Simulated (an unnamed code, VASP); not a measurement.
**B4Rh in VASP and in the unnamed code**

```
B Rh
1.0
     3.56484    0.00000    0.00000
     0.00000    3.56484    0.00000
     0.00000    0.00000    3.56484
B Rh
4 1
Direct
  0.50000 0.00000 0.00000
  0.00000 0.50000 0.00000
  0.00000 0.00000 0.50000
  0.00000 0.00000 0.00000
  0.50000 0.50000 0.50000
```

Alike in both runs: task relaxation of cell and atoms; functional PBE; k mesh 6 × 6 × 6; occupations gaussian, width 0.1 eV; no spin polarisation.

|  | VASP | unnamed code |
| --- | --- | --- |
| version | VASP 6.6.1 | unnamed code |
| potentials or method | VASP PAW PBE potentials, release 64 (B, Rh_pv) | scalar-relativistic, plane waves, PAW |
| plane-wave cutoff (eV) | 500 | 420 |
| valence electrons in the cell | 27 | 29 |

The unnamed code gave:

```
gap on the k mesh at the Fermi level, each at its own relaxed structure (eV)  : none
relaxed volume (Å³/atom)                                                      : 8.50
relaxed length of the cell vector where the two differ most in proportion (Å) : 3.490
```

Q: Which values does VASP return?

A: gap on the k mesh at the Fermi level, each at its own relaxed structure (eV): none; relaxed volume (Å³/atom): 8.51; relaxed length of the cell vector where the two differ most in proportion (Å): 3.492.

A gap of «none» marks a metal or a gap that the smearing closes. VASP's potentials hold 27 valence electrons a cell and the unnamed code's 29, so a difference there can come from the potentials and not from the codes.

How long it took:

|  | VASP | unnamed code |
| --- | --- | --- |
| wall time | not given | 5 s |
| run on | 1 core | 1 thread |
| processor | Intel Xeon 8259CL | Arm Neoverse V1 |
| launch command | `mpirun -np 1 vasp_std > vasp.out` | `dft run input.yaml --threads 1 --pin off --max-ram 2048MiB --backend cpu --events-out ev --progress --plain --runs-dir out` |

Each time is that of a single run on a host shared with other jobs, which can slow it. The unnamed code's time covers its whole relaxation, of 4 steps. The unnamed code was a development build. These times show the scale of the cost.
